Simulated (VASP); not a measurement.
Cr:

```
Cr
1.0
     2.49730    0.00000    0.00000
    -1.24865    2.16273    0.00000
     0.00000    0.00000    2.28777
Cr
1
Direct
  0.00000 0.00000 0.00000
```

This isn't the form of Cr at room conditions, which is bcc.

```yaml
Program: VASP 6.6.1
Task: relaxation of cell and atoms
Functional: PBE
Potentials_or_basis: VASP PAW PBE potentials, release 64 (Cr_pv)
Cutoff: 600 eV
k_mesh: 27 × 27 × 24
Occupations: gaussian, width 0.1 eV
Spin: no spin polarisation
```

At the start: pressure -1.2 GPa; volume 12.36 Å³/atom.

Question: Where does the relaxation end?

Answer: Over 5 steps the energy falls by 5.8 meV/atom and the volume is 12.27 Å³/atom (-0.7 %); space group P6/mmm (No. 191, to 0.1 Å) before and after.

Step by step:
| step | energy change (eV) | largest force (eV/Å) | pressure (GPa) | volume (Å³) |
| --- | --- | --- | --- | --- |
| 1 | 0.0000 | 0.0000 | -1.17 | 12.36 |
| 2 | -0.0054 | 0.0000 | 1.32 | 12.19 |
| 3 | -0.0055 | 0.0000 | 0.97 | 12.21 |
| 4 | -0.0056 | 0.0000 | -0.96 | 12.33 |
| 5 | -0.0058 | 0.0000 | -0.04 | 12.27 |

Final structure:
```yaml
crystal:
  lattice:
    - [2.51510, 0.00000, 0.00000]
    - [-1.25755, 2.17814, 0.00000]
    - [0.00000, 0.00000, 2.23991]
  atoms:
    - { symbol: Cr, position: [0.00000, 0.00000, 0.00000] }
```

Caveat: the run has no spin polarisation.

Time and hardware: the PBE cell relaxation behind this took 3 min (wall time) on one MPI rank of Intel Xeon 6975P-C (Granite Rapids). Command: `mpirun -np 1 vasp_std > vasp.out`. The host was shared, so the time is rough.
